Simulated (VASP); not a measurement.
# Fe (I4/mmm) in VASP: single point with PBE

Aim: the single point of Fe with PBE.

Everything below comes from runs of VASP 6.6.1. Logs are shortened: lines on timing, memory, paths and dates and some standing lists are left out, and cuts for length are marked.

## Step 1: The cell of the first run

Symmetry: I4/mmm, No. 139, tetragonal system. Conventional cell: a = 2.951 Å, b = 2.951 Å, c = 2.759 Å, α = 90.00°, β = 90.00°, γ = 90.00°. Fe (site symmetry 4/mmm) has 14 Fe at 2.50 to 2.95 Å within 3.3 Å.

## Step 2: Single point, PBE, collinear spin, ferromagnetic start

File INCAR:

```
  PREC = Accurate
  ENCUT = 520
  EDIFF = 1E-6
  ISMEAR = 0
  SIGMA = 0.1
  LREAL = F
  LASPH = T
  NELM = 150
  ALGO = Normal
  ISIF = 2
  LWAVE = F
  LCHARG = F
  ISPIN = 2
  MAGMOM = 4
  LORBIT = 11
  LMAXMIX = 4
  GGA = PE
  NBANDS = 14
```

File KPOINTS:

```
Automatic mesh
0
Gamma
  8 8 8
```

File POSCAR:

```
Fe
1.0
   -1.4755309227      1.4755309227      1.3795553961
    1.4755309227     -1.4755309227      1.3795553961
    1.4755309227      1.4755309227     -1.3795553961
Fe
1
Direct
    0.0000000000      0.0000000000      0.0000000000
```

Potentials or basis: VASP PAW PBE potentials, release 64 (Fe).

The run is started by

```
$ cat potpaw_PBE.64/Fe/POTCAR > POTCAR
$ mpirun -np 1 vasp_std > vasp.out
```

OUTCAR:

```text
PREC = Accurate
   ENCUT = 520
   EDIFF = 1E-6
   ISMEAR = 0
   LREAL = F
   LASPH = T
   NELM = 150
   ISIF = 2
   ISPIN = 2
   LORBIT = 11
   GGA = PE

 ion  position               nearest neighbor table
   1  0.000  0.000  0.000-

  LATTYP: Found a body centered tetragonal cell.
 ALAT       =     2.9510618454
 C/A-ratio  =     0.9349552591

  Lattice vectors:

 A1 = (  -1.4755309227,   1.4755309227,   1.3795553961)
 A2 = (   1.4755309227,  -1.4755309227,   1.3795553961)
 A3 = (   1.4755309227,   1.4755309227,  -1.3795553961)

Analysis of symmetry for initial positions (statically):
=====================================================================
 Subroutine PRICEL returns:
 Original cell was already a primitive cell.

 Routine SETGRP: Setting up the symmetry group for a
 body centered tetragonal supercell.

 Subroutine GETGRP returns: Found 16 space group operations
 (whereof 16 operations were pure point group operations)
 out of a pool of 16 trial point group operations.

The static configuration has the point symmetry D_4h.

Analysis of symmetry for dynamics (positions and initial velocities):
=====================================================================
 Subroutine PRICEL returns:
 Original cell was already a primitive cell.

 Routine SETGRP: Setting up the symmetry group for a
 body centered tetragonal supercell.

 Subroutine GETGRP returns: Found 16 space group operations
 (whereof 16 operations were pure point group operations)
 out of a pool of 16 trial point group operations.

The dynamic configuration has the point symmetry D_4h.

Analysis of structural, dynamic, and magnetic symmetry:
=====================================================================
 Subroutine PRICEL returns:
 Original cell was already a primitive cell.

 Routine SETGRP: Setting up the symmetry group for a
 body centered tetragonal supercell.

 Subroutine GETGRP returns: Found 16 space group operations
 (whereof 16 operations were pure point group operations)
 out of a pool of 16 trial point group operations.

The overall configuration has the point symmetry D_4h.

 Subroutine INISYM returns: Found 16 space group operations
 (whereof 16 operations are pure point group operations),
 and found     1 'primitive' translations

----------------------------------------------------------------------------------------

                                     Primitive cell

  volume of cell :      12.0142

  direct lattice vectors                    reciprocal lattice vectors
    -1.475530923  1.475530923  1.379555396     0.000000000  0.338861079  0.362435609
     1.475530923 -1.475530923  1.379555396     0.338861079  0.000000000  0.362435609
     1.475530923  1.475530923 -1.379555396     0.338861079  0.338861079  0.000000000

  length of vectors
     2.501510763  2.501510763  2.501510763     0.496171746  0.496171746  0.479221933

  position of ions in fractional coordinates (direct lattice)
     0.000000000  0.000000000  0.000000000

  ion indices of the primitive-cell ions
   primitive index   ion index
                 1           1

----------------------------------------------------------------------------------------

 KPOINTS: Automatic mesh

Automatic generation of k-mesh.
 Grid dimensions read from file:
 generate k-points for:    8    8    8

 Generating k-lattice:

  Cartesian coordinates                     Fractional coordinates (reciprocal lattice)
     0.000000000  0.042357635  0.045304451     0.125000000  0.000000000 -0.000000000
     0.042357635  0.000000000  0.045304451     0.000000000  0.125000000 -0.000000000
     0.042357635  0.042357635  0.000000000     0.000000000  0.000000000  0.125000000

  Length of vectors
     0.062021468  0.062021468  0.059902742

  Shift w.r.t. Gamma in fractional coordinates (k-lattice)
     0.000000000  0.000000000  0.000000000

 Subroutine IBZKPT returns following result:
 ===========================================

 Found     59 irreducible k-points:

 Following reciprocal coordinates:
            Coordinates               Weight
  0.000000  0.000000  0.000000      1.000000
  0.125000 -0.000000  0.000000      8.000000
  0.250000 -0.000000  0.000000      8.000000
  0.375000 -0.000000  0.000000      8.000000
  0.500000 -0.000000  0.000000      4.000000
  0.125000  0.125000  0.000000      8.000000
[... 16 lines left out ...]
  0.250000  0.125000  0.125000     16.000000
  0.375000  0.125000  0.125000      8.000000
 [... further k-points ...]
   k-points           NKPTS =     59   k-points in BZ     NKDIM =     59   number of bands    NBANDS=     14
   number of dos      NEDOS =    301   number of ions     NIONS =      1
   total plane-waves  NPLWV =   8000
   dimension x,y,z NGX =    20 NGY =   20 NGZ =   20
   dimension x,y,z NGXF=    40 NGYF=   40 NGZF=   40
   ions per type =               1
   NGX,Y,Z   is equivalent  to a cutoff of  13.29, 13.29, 13.29 a.u.
   NGXF,Y,Z  is equivalent  to a cutoff of  26.58, 26.58, 26.58 a.u.
 SYSTEM =  unknown system
   PREC   = accura    normal or accurate (medium, high low for compatibility)
   ISTART =      0    job   : 0-new  1-cont  2-samecut
   ICHARG =      2    charge: 1-file 2-atom 10-const
   ISPIN  =      2    spin polarized calculation?
   LNONCOLLINEAR =      F non collinear calculations
   LSORBIT =      F    spin-orbit coupling
   LASPH  =      T    aspherical Exc in radial PAW
   ENCUT  =  520.0 eV  38.22 Ry    6.18 a.u.   4.65  4.65  4.65*2*pi/ulx,y,z
   NELM   =    150;   NELMIN=  2; NELMDL= -5     # of ELM steps
   EDIFF  = 0.1E-05   stopping-criterion for ELM
   LREAL  =      F    real-space projection
   EDIFFG = 0.1E-04   stopping-criterion for IOM
   NSW    =      0    number of steps for IOM
   IBRION =     -1    ionic relax: 0-MD 1-quasi-New 2-CG
   NFREE  =      0    steps in history (QN), initial steepest desc. (CG)
   ISIF   =      2    stress and relaxation
   ISYM   =      2    0-nonsym 1-usesym 2-fastsym
   POTIM  = 0.5000    time-step for ionic-motion
   TEBEG  =    0.0;   TEEND  =   0.0 temperature during run
   PSTRESS=    0.0 pullay stress
   NELECT =       8.0000    total number of electrons
   NUPDOWN=      -1.0000    fix difference up-down
   EMIN   =  10.00;   EMAX   =-10.00  energy-range for DOS
   EFERMI =   0.00;   METHOD = LEGACY
   ISMEAR =     0;   SIGMA  =   0.10  broadening in eV -4-tet -1-fermi 0-gaus
   EFERMI_NEDOS =   21; number of points for ismear=-14 and -15
   IALGO  =     38    algorithm
   IMIX   =      4    mixing-type and parameters
     AMIX     =   0.40;   BMIX     =  1.00
     AMIX_MAG =   1.60;   BMIX_MAG =  1.00
  volume/ion in A,a.u.               =      12.01        81.08
  Fermi-wavevector in a.u.,A,eV,Ry     =   1.429573  2.701501 27.805928  2.043678
  Thomas-Fermi vector in A             =   2.549512
   LORBIT       =     11    0 simple, 1 ext, 2 COOP (PROOUT), +10 PAW based schemes
   GGA     = PE    functional components
   LHFCALC =     F    Hartree Fock is set to
   AEXX    =    0.0000 exact exchange contribution
   IVDW    =     0    specifies the selected vdW correction
   LEPSILON=     F    determine dielectric tensor
   LRPA    =     F    only Hartree local field effects (RPA)
 spin polarized calculation
 Gauss-broadening in eV      SIGMA  =   0.10
  energy-cutoff  :      520.00
  volume of cell :       12.01
 maximum number of plane-waves:       338
   NGX =  9   NGY =  9   NGZ =  9

 number of electron       8.0000004 magnetization       2.4154092

 Free energy of the ion-electron system (eV)
  ---------------------------------------------------
  ext. energy  EPLUGINS =         0.00000000
  ---------------------------------------------------
  free energy    TOTEN  =        -8.20389131 eV

  energy without entropy =       -8.19917146  energy(sigma->0) =       -8.20153138

 E-fermi :   5.2290     XC(G=0): -12.7967

 val. band max:        5.2138514159   @ k =  -0.1250  -0.1250   0.1250
 cond. band min:       5.2631044827   @ k =  -0.3750   0.5000   0.3750
 fundamental gap:      0.0492530668
 Fermi energy:         5.2289677762

 spin component 1

 k-point     1 :       0.0000    0.0000    0.0000
  band No.  band energies     occupation
      1      -2.8399      1.00000
      2       2.7768      1.00000
      3       3.1117      1.00000
      4       3.1117      1.00000
      5       3.9613      1.00000
      6       4.2946      1.00000
      7      29.1671      0.00000
      8      29.1671      0.00000
      9      30.8402      0.00000
     10      33.9860      0.00000
     11      34.9929      0.00000
     12      35.1245      0.00000
     13      36.0185      0.00000
     14      36.0185      0.00000
[... 375 lines left out ...]
 k-point    24 :       0.3750    0.1250    0.1250
  band No.  band energies     occupation
      1       1.2697      1.00000
      2       1.8595      1.00000
      3       3.3963      1.00000
      4       4.1958      1.00000
      5       4.5370      1.00000
      6       9.1392      0.00000
      7      12.6238      0.00000
      8      18.4947      0.00000
      9      19.2762      0.00000
     10      33.0467      0.00000
     11      37.0980      0.00000
     12      40.1893      0.00000
     13      43.4821      0.00000
     14      46.9492      0.00000

 [... further k-points ...]

 spin component 2

 k-point     1 :       0.0000    0.0000    0.0000
  band No.  band energies     occupation
      1      -2.6796      1.00000
      2       4.8718      1.00000
      3       5.3697      0.02327
      4       5.3697      0.02326
      5       6.7292      0.00000
      6       7.2634      0.00000
      7      28.8915      0.00000
      8      28.8915      0.00000
      9      30.5640      0.00000
     10      34.2065      0.00000
     11      35.1150      0.00000
     12      35.7197      0.00000
     13      37.1323      0.00000
     14      37.1323      0.00000
[... 375 lines left out ...]
 k-point    24 :       0.3750    0.1250    0.1250
  band No.  band energies     occupation
      1       2.7878      1.00000
      2       3.6859      1.00000
      3       4.7286      1.00000
      4       7.0980      0.00000
      5       7.4148      0.00000
      6      10.4013      0.00000
      7      13.9479      0.00000
      8      19.0700      0.00000
      9      19.9593      0.00000
     10      33.1241      0.00000
     11      37.6427      0.00000
     12      40.3411      0.00000
     13      43.5059      0.00000
     14      47.5310      0.00000

 [... further k-points ...]

------------------------ aborting loop because EDIFF is reached ----------------------------------------

  FORCE on cell =-STRESS in cart. coord.  units (eV):
  Direction    XX          YY          ZZ          XY          YZ          ZX
  --------------------------------------------------------------------------------------
  -------------------------------------------------------------------------------------
  Total       -0.6764617     -0.6764617     -0.0120224      0.0000000      0.0000000      0.0000000
  in kB      -90.2106921    -90.2106921     -1.6032706      0.0000000      0.0000000      0.0000000
  external PRESSURE =     -60.6748850 kB  Pullay stress =       0.0000000 kB

 VOLUME and BASIS-vectors are now :
 -----------------------------------------------------------------------------
  energy-cutoff  :      520.00
  volume of cell :       12.01
      direct lattice vectors                 reciprocal lattice vectors
    -1.475530923  1.475530923  1.379555396     0.000000000  0.338861079  0.362435609
     1.475530923 -1.475530923  1.379555396     0.338861079  0.000000000  0.362435609
     1.475530923  1.475530923 -1.379555396     0.338861079  0.338861079  0.000000000

 POSITION                                       TOTAL-FORCE (eV/Angst)
 -----------------------------------------------------------------------------------
      0.00000      0.00000      0.00000         0.000000     -0.000000      0.000000
 -----------------------------------------------------------------------------------
    total drift:                                0.000000     -0.000000      0.000000

  FREE ENERGIE OF THE ION-ELECTRON SYSTEM (eV)
  ---------------------------------------------------
  free  energy   TOTEN  =        -8.2038913073 eV

  energy  without entropy=       -8.1991714589  energy(sigma->0) =       -8.20153138

 total charge

# of ion       s       p       d       tot
------------------------------------------
    1        0.465   0.497   6.195   7.158

 magnetization (x)

# of ion       s       p       d       tot
------------------------------------------
    1       -0.014  -0.061   2.502   2.426
```

Run time: 16 s. Hardware: 1 thread of Intel Xeon Platinum 8375C at 2.90GHz (Ice Lake), shared host; peak memory 0.14 GiB.

Results:

```
Free energy                                           : -8.2039 eV
Pressure                                              : -6.1 GPa
Net moment                                            : 2.42 μB per cell
Site moments                                          : Fe +2.43 μB
Valence electrons inside the program's atomic spheres : Fe 7.16
```

Caveat: the k points lie up to 0.39 Å⁻¹ apart.
